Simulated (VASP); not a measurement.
# SbPt (P6_3/mmc) in VASP: further runs

The runs below take SbPt through single point, with PBEsol.

All numbers are computed with VASP 6.6.1; they aren't measurements. Logs are shortened: lines on timing, memory, paths and dates and some standing lists are left out, and cuts for length are marked.

**1. The cell of the first run**

The structure is hexagonal, space group P6_3/mmc (No. 194). Conventional cell: a = 4.120 Å, b = 4.120 Å, c = 5.470 Å, α = 90.00°, β = 90.00°, γ = 120.00°. Within 3.7 Å of Sb (site symmetry -6m2) lie 6 Pt at 2.74 Å and 6 Sb at 3.62 Å. Within 3.6 Å of Pt (site symmetry -3m) lie 2 Pt at 2.73 Å and 6 Sb at 2.74 Å.

**2. Single point, PBEsol**

Contents of INCAR:

```
PREC     = Accurate       # precision mode
ENCUT    = 500            # plane-wave cutoff, eV
EDIFF    = 1E-6           # SCF threshold, eV
ISMEAR   = 1              # smearing method
SIGMA    = 0.1            # smearing width, eV
LREAL    = F              # projectors in reciprocal space
LASPH    = T              # aspherical terms in the spheres
NELM     = 120            # most SCF steps
ALGO     = Normal         # electronic algorithm
ISIF     = 2              # what is computed and relaxed
LWAVE    = F              # write WAVECAR
LCHARG   = F              # write CHGCAR
GGA      = PS             # functional
NBANDS   = 23             # bands
GGA_COMPAT= F
```

Contents of KPOINTS:

```
regular mesh
0
Gamma
  7 7 4
```

Contents of POSCAR:

```
SbPt
1.0
    4.1200000000      0.0000000000      0.0000000000
   -2.0600000000      3.5680246636      0.0000000000
    0.0000000000      0.0000000000      5.4700000000
Sb Pt
2 2
Direct
    0.3333333333      0.6666666667      0.2500000000
    0.6666666667      0.3333333333      0.7500000000
    0.0000000000      0.0000000000      0.0000000000
    0.0000000000      0.0000000000      0.5000000000
```

Potentials or basis: VASP PAW PBE potentials, release 64 (Sb, Pt).

Launch:

```bash
cat potpaw_PBE.64/Sb/POTCAR potpaw_PBE.64/Pt/POTCAR > POTCAR
mpirun -np 1 vasp_std > vasp.out
```

OUTCAR:

```text
PREC = Accurate
   ENCUT = 500
   EDIFF = 1E-6
   ISMEAR = 1
   LREAL = F
   LASPH = T
   NELM = 120
   ISIF = 2
   GGA = PS

 ion  position               nearest neighbor table
   1  0.333  0.667  0.250-   3 2.74   4 2.74   3 2.74   4 2.74   3 2.74   4 2.74   2 3.62   2 3.62
                             2 3.62   2 3.62   2 3.62   2 3.62
   2  0.667  0.333  0.750-   3 2.74   4 2.74   3 2.74   4 2.74   3 2.74   4 2.74   1 3.62   1 3.62
                             1 3.62   1 3.62   1 3.62   1 3.62
   3  0.000  0.000  0.000-   4 2.73   4 2.73   1 2.74   2 2.74   2 2.74   1 2.74   2 2.74   1 2.74

   4  0.000  0.000  0.500-   3 2.73   3 2.73   1 2.74   2 2.74   2 2.74   1 2.74   2 2.74   1 2.74

  LATTYP: Found a hexagonal cell.
 ALAT       =     4.1200000000
 C/A-ratio  =     1.3276699029

  Lattice vectors:

 A1 = (   4.1200000000,   0.0000000000,   0.0000000000)
 A2 = (  -2.0600000000,   3.5680246636,   0.0000000000)
 A3 = (   0.0000000000,   0.0000000000,   5.4700000000)

Analysis of symmetry for initial positions (statically):
=====================================================================
 Subroutine PRICEL returns:
 Original cell was already a primitive cell.

 Routine SETGRP: Setting up the symmetry group for a
 hexagonal supercell.

 Subroutine GETGRP returns: Found 24 space group operations
 (whereof 12 operations were pure point group operations)
 out of a pool of 24 trial point group operations.

The static configuration has the point symmetry D_3d.
 The point group associated with its full space group is D_6h.

Analysis of symmetry for dynamics (positions and initial velocities):
=====================================================================
 Subroutine PRICEL returns:
 Original cell was already a primitive cell.

 Routine SETGRP: Setting up the symmetry group for a
 hexagonal supercell.

 Subroutine GETGRP returns: Found 24 space group operations
 (whereof 12 operations were pure point group operations)
 out of a pool of 24 trial point group operations.

The dynamic configuration has the point symmetry D_3d.
 The point group associated with its full space group is D_6h.

 Subroutine INISYM returns: Found 24 space group operations
 (whereof 12 operations are pure point group operations),
 and found     1 'primitive' translations

----------------------------------------------------------------------------------------

                                     Primitive cell

  volume of cell :      80.4104

  direct lattice vectors                    reciprocal lattice vectors
     4.120000000  0.000000000  0.000000000     0.242718447  0.140133560  0.000000000
    -2.060000000  3.568024664  0.000000000     0.000000000  0.280267121  0.000000000
     0.000000000  0.000000000  5.470000000     0.000000000  0.000000000  0.182815356

  length of vectors
     4.120000000  4.120000000  5.470000000     0.280267121  0.280267121  0.182815356

  position of ions in fractional coordinates (direct lattice)
     0.333333333  0.666666667  0.250000000
     0.666666667  0.333333333  0.750000000
     0.000000000  0.000000000  0.000000000
     0.000000000  0.000000000  0.500000000

  ion indices of the primitive-cell ions
   primitive index   ion index
                 1           1
                 2           2
                 3           3
                 4           4

----------------------------------------------------------------------------------------

 KPOINTS: regular mesh

Automatic generation of k-mesh.
 Grid dimensions read from file:
 generate k-points for:    7    7    4

 Generating k-lattice:

  Cartesian coordinates                     Fractional coordinates (reciprocal lattice)
     0.034674064  0.020019080  0.000000000     0.142857143  0.000000000  0.000000000
     0.000000000  0.040038160  0.000000000     0.000000000  0.142857143  0.000000000
     0.000000000  0.000000000  0.045703839     0.000000000  0.000000000  0.250000000

  Length of vectors
     0.040038160  0.040038160  0.045703839

  Shift w.r.t. Gamma in fractional coordinates (k-lattice)
     0.000000000  0.000000000  0.000000000

 Subroutine IBZKPT returns following result:
 ===========================================

 Found     24 irreducible k-points:

 Following reciprocal coordinates:
            Coordinates               Weight
  0.000000  0.000000  0.000000      1.000000
  0.142857  0.000000  0.000000      6.000000
  0.285714  0.000000  0.000000      6.000000
  0.428571  0.000000  0.000000      6.000000
  0.142857  0.142857  0.000000      6.000000
  0.285714  0.142857  0.000000     12.000000
[... 16 lines left out ...]
  0.428571  0.142857  0.500000      6.000000
  0.285714  0.285714  0.500000      6.000000
   k-points           NKPTS =     24   k-points in BZ     NKDIM =     24   number of bands    NBANDS=     23
   number of dos      NEDOS =    301   number of ions     NIONS =      4
   total plane-waves  NPLWV =  36000
   dimension x,y,z NGX =    30 NGY =   30 NGZ =   40
   dimension x,y,z NGXF=    60 NGYF=   60 NGZF=   80
   ions per type =               2   2
   NGX,Y,Z   is equivalent  to a cutoff of  12.11, 12.11, 12.16 a.u.
   NGXF,Y,Z  is equivalent  to a cutoff of  24.21, 24.21, 24.31 a.u.
 SYSTEM =  unknown system
   PREC   = accura    normal or accurate (medium, high low for compatibility)
   ISTART =      0    job   : 0-new  1-cont  2-samecut
   ICHARG =      2    charge: 1-file 2-atom 10-const
   ISPIN  =      1    spin polarized calculation?
   LNONCOLLINEAR =      F non collinear calculations
   LSORBIT =      F    spin-orbit coupling
   LASPH  =      T    aspherical Exc in radial PAW
   ENCUT  =  500.0 eV  36.75 Ry    6.06 a.u.   7.51  7.51  9.97*2*pi/ulx,y,z
   NELM   =    120;   NELMIN=  2; NELMDL= -5     # of ELM steps
   EDIFF  = 0.1E-05   stopping-criterion for ELM
   LREAL  =      F    real-space projection
   EDIFFG = 0.1E-04   stopping-criterion for IOM
   NSW    =      0    number of steps for IOM
   IBRION =     -1    ionic relax: 0-MD 1-quasi-New 2-CG
   NFREE  =      0    steps in history (QN), initial steepest desc. (CG)
   ISIF   =      2    stress and relaxation
   ISYM   =      2    0-nonsym 1-usesym 2-fastsym
   POTIM  = 0.5000    time-step for ionic-motion
   TEBEG  =    0.0;   TEEND  =   0.0 temperature during run
   PSTRESS=    0.0 pullay stress
   NELECT =      30.0000    total number of electrons
   NUPDOWN=      -1.0000    fix difference up-down
   EMIN   =  10.00;   EMAX   =-10.00  energy-range for DOS
   EFERMI =   0.00;   METHOD = LEGACY
   ISMEAR =     1;   SIGMA  =   0.10  broadening in eV -4-tet -1-fermi 0-gaus
   EFERMI_NEDOS =   21; number of points for ismear=-14 and -15
   IALGO  =     38    algorithm
   IMIX   =      4    mixing-type and parameters
     AMIX     =   0.40;   BMIX     =  1.00
     AMIX_MAG =   1.60;   BMIX_MAG =  1.00
  volume/ion in A,a.u.               =      20.10       135.66
  Fermi-wavevector in a.u.,A,eV,Ry     =   1.178540  2.227118 18.897912  1.388957
  Thomas-Fermi vector in A             =   2.314867
   LORBIT       =      0    0 simple, 1 ext, 2 COOP (PROOUT), +10 PAW based schemes
   GGA     = PS    functional components
   LHFCALC =     F    Hartree Fock is set to
   AEXX    =    0.0000 exact exchange contribution
   IVDW    =     0    specifies the selected vdW correction
   LEPSILON=     F    determine dielectric tensor
   LRPA    =     F    only Hartree local field effects (RPA)
 non-spin polarized calculation
 Methfessel and Paxton  Order N= 1 SIGMA  =   0.10
  energy-cutoff  :      500.00
  volume of cell :       80.41
 maximum number of plane-waves:      2063
 NGX is ok and might be reduce to    30

 number of electron      30.0000001 magnetization

 Free energy of the ion-electron system (eV)
  ---------------------------------------------------
  ext. energy  EPLUGINS =         0.00000000
  ---------------------------------------------------
  free energy    TOTEN  =       -24.77049914 eV

  energy without entropy =      -24.77091999  energy(sigma->0) =      -24.77063942

 E-fermi :  10.0924     XC(G=0): -11.6287

 val. band max:       10.0654357610   @ k =   0.0000   0.0000   0.0000
 cond. band min:      10.1357244141   @ k =   0.4286   0.1429   0.0000
 fundamental gap:      0.0702886531
 Fermi energy:        10.0924056112

 k-point     1 :       0.0000    0.0000    0.0000
  band No.  band energies     occupation
      1      -2.8916      2.00000
      2       1.0984      2.00000
      3       3.0204      2.00000
      4       4.0587      2.00000
      5       4.0587      2.00000
      6       4.1511      2.00000
[... 15 lines left out ...]
     22      15.4383      0.00000
     23      18.1334      0.00000

 k-point     2 :       0.1429    0.0000    0.0000
  band No.  band energies     occupation
      1      -2.6391      2.00000
      2       0.8446      2.00000
      3       3.3211      2.00000
      4       4.0858      2.00000
      5       4.1189      2.00000
      6       4.4840      2.00000
[... 15 lines left out ...]
     22      16.4350      0.00000
     23      16.5235      0.00000

 k-point     3 :       0.2857    0.0000    0.0000
  band No.  band energies     occupation
      1      -1.9205      2.00000
      2       0.3805      2.00000
      3       3.6345      2.00000
      4       4.1438      2.00000
      5       4.1889      2.00000
      6       4.7438      2.00000
[... 15 lines left out ...]
     22      16.0122      0.00000
     23      17.0807      0.00000
[... 495 lines left out ...]
 k-point    23 :       0.4286    0.1429    0.5000
  band No.  band energies     occupation
      1      -0.2184      2.00000
      2      -0.2184      2.00000
      3       3.4345      2.00000
      4       3.4345      2.00000
      5       4.8790      2.00000
      6       4.8790      2.00000
[... 15 lines left out ...]
     22      17.6531      0.00000
     23      18.8113      0.00000

 k-point    24 :       0.2857    0.2857    0.5000
  band No.  band energies     occupation
      1      -0.1713      2.00000
      2      -0.1713      2.00000
      3       3.7779      2.00000
      4       3.7779      2.00000
      5       4.4914      2.00000
      6       4.4914      2.00000
[... 15 lines left out ...]
     22      16.6989      0.00000
     23      18.8318      0.00000

------------------------ aborting loop because EDIFF is reached ----------------------------------------

  FORCE on cell =-STRESS in cart. coord.  units (eV):
  Direction    XX          YY          ZZ          XY          YZ          ZX
  --------------------------------------------------------------------------------------
  -------------------------------------------------------------------------------------
  Total        1.8179485      1.8179485      1.3881240      0.0000000      0.0000000      0.0000000
  in kB       36.2226124     36.2226124     27.6583620      0.0000000      0.0000000      0.0000000
  external PRESSURE =      33.3678623 kB  Pullay stress =       0.0000000 kB

 VOLUME and BASIS-vectors are now :
 -----------------------------------------------------------------------------
  energy-cutoff  :      500.00
  volume of cell :       80.41
      direct lattice vectors                 reciprocal lattice vectors
     4.120000000  0.000000000  0.000000000     0.242718447  0.140133560  0.000000000
    -2.060000000  3.568024664  0.000000000     0.000000000  0.280267121  0.000000000
     0.000000000  0.000000000  5.470000000     0.000000000  0.000000000  0.182815356

 POSITION                                       TOTAL-FORCE (eV/Angst)
 -----------------------------------------------------------------------------------
     -0.00000      2.37868      1.36750         0.000000     -0.000000      0.000000
      2.06000      1.18934      4.10250        -0.000000      0.000000      0.000000
      0.00000      0.00000      0.00000         0.000000      0.000000      0.000000
      0.00000      0.00000      2.73500         0.000000      0.000000      0.000000
 -----------------------------------------------------------------------------------
    total drift:                               -0.000000      0.000000      0.000000

  FREE ENERGIE OF THE ION-ELECTRON SYSTEM (eV)
  ---------------------------------------------------
  free  energy   TOTEN  =       -24.7704991434 eV

  energy  without entropy=      -24.7709199871  energy(sigma->0) =      -24.77063942
```

Wall time 54 s (1 thread of Intel Xeon 8481C, shared host); peak memory 0.2 GiB.

What came out:

```yaml
Free_energy: -24.7705 eV
Pressure: 3.3 GPa
Band_gap_on_the_k_mesh: zero (bands 15 and 16 overlap by 3.89 eV)
```

Levels at points of the mesh, in eV from the Fermi level:
| k point | band 12 | band 13 | band 14 | band 15 | band 16 | band 17 | band 18 | band 19 |
| --- | --- | --- | --- | --- | --- | --- | --- | --- |
| (0.00, 0.00, 0.00) | -2.14 | -0.03 | -0.03 | 0.81 | 2.41 | 2.42 | 3.73 | 3.73 |
| (0.00, 0.00, 0.50) | -3.65 | -1.14 | -1.14 | 2.45 | 2.45 | 2.45 | 2.45 | 5.29 |

Caveat: the cell stands under pressure; the PAW data sets were made with another functional, which shifts forces and pressure a little; spin-orbit coupling is left out, which moves the levels of the heavy elements.

**3. Single point, PBEsol, non-collinear spin, zero start, spin-orbit coupling**

Contents of INCAR:

```
SYSTEM = SbPt
ALGO = Normal ; EDIFF = 1E-6
ENCUT = 500 ; GGA = PS
GGA_COMPAT = .False. ; ISIF = 2
ISMEAR = 1 ; LASPH = .True.
LCHARG = .False. ; LMAXMIX = 4
LORBIT = 11 ; LORBMOM = .True.
LREAL = .False. ; LSORBIT = .True.
LWAVE = .False. ; MAGMOM = 0 0 0 0 0 0 0 0 0 0 0 0
NBANDS = 44 ; NELM = 200
PREC = Accurate ; SIGMA = 0.1
```

Contents of KPOINTS:

```
k-points
0
Gamma
  7 7 4
  0 0 0
```

POSCAR is that of step 2.

Potentials or basis: VASP PAW PBE potentials, release 64 (Sb, Pt).

Launch:

```bash
cat potpaw_PBE.64/Sb/POTCAR potpaw_PBE.64/Pt/POTCAR > POTCAR
mpirun -np 1 vasp_ncl > vasp.out
```

It took 3.2 min on 1 thread of Intel Xeon 8481C, shared host; peak memory 0.39 GiB.

The run converged. Its results:

- Free energy: -25.5286 eV
- Pressure: 3.4 GPa
- Net moment: 0.00 μB per cell
- Valence electrons inside the program's atomic spheres: Sb 2.39; Pt 9.47

Stress tensor (GPa, compression positive):
```
3.82 0.00 0.00
0.00 3.82 0.00
0.00 0.00 2.58
```

Moments on the atoms (μB; x, y, z):
```
Sb  0.00 0.00 0.00
Sb  0.00 0.00 0.00
Pt  0.00 0.00 0.00
Pt  0.00 0.00 0.00
```

Caveat: the cell stands under pressure; the PAW data sets were made with another functional, which shifts forces and pressure a little.

The gap in the log of VASP goes by the Fermi energy; the results here count the filled bands.